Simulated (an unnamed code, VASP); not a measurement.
NaH in VASP and in the unnamed code

Contents of POSCAR:

```
NaH
1.0
    0.0000000000      2.3975122917      2.3975122917
    2.3975122917      0.0000000000      2.3975122917
    2.3975122917      2.3975122917      0.0000000000
Na H
1 1
Direct
    0.0000000000      0.0000000000      0.0000000000
    0.5000000000      0.5000000000      0.5000000000
```

File INCAR.step1:

```
PREC = Accurate ; ENCUT = 520
EDIFF = 1E-5 ; ISMEAR = 0
SIGMA = 0.01 ; LREAL = False
LASPH = True ; NELM = 80
ALGO = Normal ; ISIF = 2
LWAVE = True ; GGA = PE
NBANDS = 11
```

INCAR.step2

```
PREC = Accurate ; ENCUT = 520
EDIFF = 1E-6 ; ISMEAR = 0
SIGMA = 0.01 ; LREAL = False
LASPH = True ; NELM = 80
ALGO = Normal ; ISIF = 2
LWAVE = False ; LCHARG = True
GGA = PE ; LHFCALC = True
AEXX = 0.05 ; HFSCREEN = 0.5
PRECFOCK = Normal ; LELF = True
LVHAR = True ; ISTART = 1
NBANDS = 11
```

Contents of KPOINTS:

```
Automatic mesh
0
Gamma
  4 4 4
```

Input for the unnamed code:

```yaml
crystal:
  lattice:
    - [0.0, 2.3975122917, 2.3975122917]
    - [2.3975122917, 0.0, 2.3975122917]
    - [2.3975122917, 2.3975122917, 0.0]
  atoms:
    - { symbol: Na, position: [0.0, 0.0, 0.0] }
    - { symbol: H, position: [0.5, 0.5, 0.5] }
kpoints:
  mp_grid: { grid: [4, 4, 4] }
hamiltonian:
  xc: { exchange: pbe, correlation: pbe, exx: { coeff: 0.05, omega: 0.5 } }
scf:
  occupations: { method: fixed }
  n_extra_bands: 4
output:
  forces: true
  stress: true
  eigenvalues: true
```

Alike in both runs: task single point; functional PBE-based screened hybrid with a share of 0.05 of exact exchange and HFSCREEN = 0.5; k mesh 4 × 4 × 4; no spin polarisation.

|  | VASP | unnamed code |
| --- | --- | --- |
| version | VASP 6.6.1 | unnamed code |
| potentials or method | VASP PAW PBE potentials, release 64 (Na_pv, H) | plane waves |
| plane-wave cutoff (eV) | 520 | 420 |
| occupations | gaussian, width 0.01 eV | fixed |
| valence electrons in the cell | 8 | 10 |

|  | VASP | unnamed code | unnamed code less VASP |
| --- | --- | --- | --- |
| gap on the k mesh at the Fermi level (eV) | 3.90 | 3.90 | +0.003 |
| pressure (GPa) | 0.5 | 0.5 | -0.05 |

VASP's potentials were made for PBE, not for PBE-based screened hybrid. VASP's potentials hold 8 valence electrons a cell and the unnamed code's 10, so a difference there can come from the potentials and not from the codes. The unnamed code's warnings: stress exchange threshold loose, stress scf threshold loose.

The k mesh is coarse, so the values compare programs but aren't converged.

How long it took:

|  | VASP | unnamed code |
| --- | --- | --- |
| wall time | not given | 1 s |
| run on | 1 core | 4 threads |
| processor | Intel Xeon Platinum 8488C (Sapphire Rapids) | Intel Xeon 6975P-C (Granite Rapids) |
| launch command | `mpirun -np 1 vasp_std > vasp.out` | `dft run input.yaml --threads 4 --pin off --max-ram 3686MiB --backend cpu --events-out ev --progress --plain --runs-dir out` |

Each time is that of a single run on a host shared with other jobs, which can slow it. A time includes anything else that the run computed. The unnamed code was a development build.
